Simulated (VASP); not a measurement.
Pr4O: vibrations by perturbation theory with PBE

Pr4O:

```
Pr O
1.0
     5.18333    0.00000    0.00000
     0.00000    5.18333    0.00000
     0.00000    0.00000    5.18333
Pr O
4 1
Direct
  0.00000 0.50000 0.50000
  0.50000 0.50000 0.00000
  0.50000 0.00000 0.50000
  0.00000 0.00000 0.00000
  0.50000 0.50000 0.50000
```

```yaml
Program: VASP 6.6.1
Task: vibrations by perturbation theory
Functional: PBE
Potentials_or_basis: VASP PAW PBE potentials, release 64 (Pr_3, O), 4f in core
Cutoff: 600 eV
k_mesh: 8 × 8 × 8
Occupations: fermi-dirac, width 0.15 eV
Spin: no spin polarisation
Dipole_correction: no
Further_INCAR_settings: ALGO = Normal; EDIFF = 1e-08; IBRION = 8; NSW = 1
```

* Highest phonon frequency at Γ, LO-TO splitting left out: 247 cm⁻¹

Phonon frequencies in cm⁻¹ (negative: imaginary):
```csv
q point,frequencies
"(0.000, 0.000, 0.000)",0 0 0 94 94 94 103 103 103 113 113 113 247 247 247
```

It took 11 min on 4 MPI ranks on Intel(R) Xeon(R) 6975P-C (Granite Rapids) (shared host), peak memory 1.2 GiB a rank.

Caveat: spin-orbit coupling is left out, which moves the levels of the heavy elements; the 4f electrons are frozen in the core, so they carry no moment and show no levels; the run has no spin polarisation. Spin polarisation is off, so any magnetic state and its effect on volume and gap are missing.
